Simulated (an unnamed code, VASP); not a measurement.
Two plane-wave programs on InGa3AsP

The input INCAR:

```
ALGO = Normal
EDIFF = 1E-6
EDIFFG = -0.01
ENCUT = 600
GGA = PE
IBRION = 2
ISIF = 3
ISMEAR = 0
LASPH = True
LCHARG = False
LREAL = False
LWAVE = False
NELM = 80
NSW = 100
PREC = Accurate
SIGMA = 0.1
```

Contents of KPOINTS:

```
k-points
0
Gamma
  6 6 10
```

The input POSCAR:

```
InGa3AsP
1.0
    6.2526572992      0.0000000000      0.0000000000
   -3.1263286496      5.4149600622      0.0000000000
    0.0000000000      0.0000000000      3.8866404544
In Ga P As
1 3 1 1
Direct
    0.6666666667      0.3333333333      0.0000000000
    0.6772552236      0.8386276118      0.5000000000
    0.1613723882      0.8386276118      0.5000000000
    0.1613723882      0.3227447764      0.5000000000
    0.0000000000      0.0000000000      0.0000000000
    0.3333333333      0.6666666667      0.0000000000
```

Input for the unnamed code:

```yaml
crystal:
  lattice:
    - [6.2526572992, 0.0, 0.0]
    - [-3.1263286496, 5.4149600622, 0.0]
    - [0.0, 0.0, 3.8866404544]
  atoms:
    - { symbol: In, position: [0.6666666667, 0.3333333333, 0.0] }
    - { symbol: Ga, position: [0.6772552236, 0.8386276118, 0.5] }
    - { symbol: Ga, position: [0.1613723882, 0.8386276118, 0.5] }
    - { symbol: Ga, position: [0.1613723882, 0.3227447764, 0.5] }
    - { symbol: P, position: [0.0, 0.0, 0.0] }
    - { symbol: As, position: [0.3333333333, 0.6666666667, 0.0] }
basis:
  ecutwfc: 420
kpoints:
  mp_grid: { grid: [6, 6, 10] }
hamiltonian:
  xc: pbe
scf:
  occupations: { method: gaussian, width: 0.1 }
output:
  forces: true
  stress: true
  eigenvalues: true
relax:
  adjacent_minimum: "off"
  f_tol: 0.01
  max_steps: 80
  cell: { stress_tol: 0.05 }
```

Change from the starting cell: species swapped into the LaAlCuNi3 type (P-6m2, No. 187).

Alike in both runs: task relaxation of cell and atoms; functional PBE; k mesh 6 × 6 × 10; occupations gaussian, width 0.1 eV; no spin polarisation.

|  | VASP | unnamed code |
| --- | --- | --- |
| version | VASP 6.6.1 | unnamed code |
| potentials or method | VASP PAW PBE potentials, release 64 (In_d, Ga_d, P, As) | scalar-relativistic, plane waves, PAW |
| plane-wave cutoff (eV) | 600 | 420 |
| valence electrons in the cell | 62 | 72 |

```csv
,VASP,unnamed code,unnamed code less VASP
"gap on the k mesh at the Fermi level, each at its own relaxed structure (eV)",none,none,-
relaxed volume (Å³/atom),22.36,22.34,-0.016
relaxed length of the cell vector where the two differ most in proportion (Å),3.761,3.755,-0.0067
```

A gap of «none» marks a metal or a gap that the smearing closes. VASP's potentials hold 62 valence electrons a cell and the unnamed code's 72, so a difference there can come from the potentials and not from the codes.

Run times:

|  | unnamed code | VASP |
| --- | --- | --- |
| wall time | 254 s | not given |
| run on | 1 thread | 1 core |
| processor | Intel Xeon at 2.5 GHz (Skylake/Cascade Lake) | Intel Xeon 8259CL |
| launch command | `dft run input.yaml --threads 1 --pin off --max-ram 2560MiB --backend cpu --events-out ev --progress --plain --runs-dir out` | `mpirun -np 1 vasp_std > vasp.out` |

Each run was timed once on a host shared with other jobs, which can slow it. The unnamed code's time covers its whole relaxation, of 5 steps. The unnamed code was a development build.
